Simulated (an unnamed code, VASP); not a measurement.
**One calculation of Cd3O, two programs**

```
CELL_PARAMETERS angstrom
3.36030 0.00000 0.00000
0.00000 5.82020 0.00000
0.00000 0.00000 7.56362
ATOMIC_POSITIONS crystal
Cd 0.50000 0.16667 0.81183
Cd 0.00000 0.66667 0.81183
Cd 0.00000 0.33333 0.18817
Cd 0.50000 0.83333 0.18817
Cd 0.00000 0.00000 0.50000
Cd 0.50000 0.50000 0.50000
O 0.00000 0.00000 0.00000
O 0.50000 0.50000 0.00000
```

Alike in both runs: task single point; functional PBE; k mesh 6 × 4 × 4; occupations gaussian, width 0.2 eV; no spin polarisation.

|  | VASP | unnamed code |
| --- | --- | --- |
| version | VASP 6.6.1 | unnamed code |
| potentials or method | VASP PAW PBE potentials, release 64 (Cd, O) | scalar-relativistic, plane waves, PAW |
| plane-wave cutoff (eV) | 600 | 420 |
| valence electrons in the cell | 84 | 132 |

```csv
,VASP,unnamed code,unnamed code less VASP
gap on the k mesh at the Fermi level (eV),none,none,-
pressure (GPa),0.5,0.1,-0.41
"traceless stress, the component that is largest in VASP (GPa)",0.23,0.25,+0.023
rms of the force components (eV/Å),0.024,0.004,-0.0196
```

Atom by atom the forces differ by 0.020 eV/Å (rms over components). A gap of «none» marks a metal or a gap that the smearing closes. The functional is the same, so the differences come from potentials, cutoffs and numerics. VASP's potentials hold 84 valence electrons a cell and the unnamed code's 132, so a difference there can come from the potentials and not from the codes.

Cost of the runs:

|  | VASP | unnamed code |
| --- | --- | --- |
| wall time | not given | 8.9 s |
| run on | 1 core | 1 thread |
| processor | virtual AMD Turin | AMD EPYC 9R45 (Zen 5) |
| launch command | `mpirun -np 1 vasp_std > vasp.out` | `dft run input.yaml --threads 1 --pin off --max-ram 2560MiB --backend cpu --events-out ev --progress --plain --runs-dir out` |

Each run was timed once on a host shared with other jobs, which can slow it. A run may also have computed things that aren't shown. The unnamed code was a development build.
